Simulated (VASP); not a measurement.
Wanted: the native input for a VASP 6.6.1 run.

```yaml
Task: single point
Functional: PBE
Potentials_or_basis: VASP PAW PBE potentials, release 64 (Ba_sv)
Cutoff: 520 eV
k_mesh: 7 × 7 × 4
Occupations: fermi-dirac, width 0.05 eV
Spin: no spin polarisation
Dipole_correction: no
Further_INCAR_settings: ALGO = Normal; EDIFF = 1e-06; NBANDS = 17
```

The structure of Ba lies in POSCAR:

```
Ba
1.0
    3.5432302965     -2.4828878408      0.0000000000
    3.5432302965      2.4828878408      0.0000000000
    0.0000000000      0.0000000000      7.0928704952
Ba
2
Direct
    0.2532260300      0.7467739700      0.7500000000
    0.7467739700      0.2532260300      0.2500000000
```

These files were run (other wordings do the same):

INCAR

```
ALGO = Normal
EDIFF = 1E-6
ENCUT = 520
GGA = PE
ISIF = 2
ISMEAR = -1
LASPH = T
LCHARG = F
LREAL = F
LWAVE = F
NBANDS = 17
NELM = 100
PREC = Accurate
SIGMA = 0.05
```

KPOINTS

```
k-points
0
Gamma
  7 7 4
```

Potentials or basis: VASP PAW PBE potentials, release 64 (Ba_sv).

Launch:

```console
$ cat potpaw_PBE.64/Ba_sv/POTCAR > POTCAR
$ mpirun -np 1 vasp_std > vasp.out
```

Results of the run:

```yaml
Pressure: 0.2 GPa
Largest_force: 0.022 eV/Å
Band_gap_on_the_k_mesh: zero (bands 10 and 11 overlap by 0.91 eV)
```

Caveat: spin-orbit coupling is left out, which moves the levels of the heavy elements.

It took 35 s on 1 thread of AMD EPYC 9R45 96-Core Processor (Zen 5), on a shared host, peak memory 0.23 GiB.
